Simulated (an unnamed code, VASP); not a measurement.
## Two plane-wave programs on Mo

```
Mo
1.0
     2.82448   -0.01805   -0.04836
    -1.42787    2.31755    0.01455
    -0.04517   -0.01038    2.53733
Mo
1
Direct
  0.00000 0.00000 0.50000
```

Alike in both runs: functional HSE06; k mesh 6 × 7 × 6; occupations fermi-dirac, width 0.05 eV; no spin polarisation.

|  | VASP | unnamed code |
| --- | --- | --- |
| version | VASP 6.6.1 | unnamed code |
| potentials or method | VASP PAW PBE potentials, release 64 (Mo_sv) | unnamed-code PAW |
| plane-wave cutoff (eV) | 520 | 420 |
| valence electrons in the cell | 14 | 14 |
| task | single point | projected density of states |

VASP gave:

| Item | Value |
| --- | --- |
| gap on the k mesh at the Fermi level (eV) | none |
| pressure (GPa) | -4.4 |
| traceless stress, the component that is largest in VASP (GPa) | 9.72 |

Estimate the unnamed code's values.

gap on the k mesh at the Fermi level (eV): none; pressure (GPa): -5.2; traceless stress, the component that is largest in VASP (GPa): 9.84.

A gap of «none» marks a metal or a gap that the smearing closes.

The k mesh is coarse, so the values compare programs but aren't converged.

Time and hardware:

- unnamed code: 16 s of wall time on 2 threads of an Intel Xeon Platinum 8488C (Sapphire Rapids), started by `dft run input.yaml --threads 2 --pin off --max-ram 5632MiB --backend cpu --events-out ev --progress --plain --runs-dir out`.

Each time is that of a single run on a host shared with other jobs, which can slow it. A run may also have computed things that aren't shown. The unnamed code was a development build.
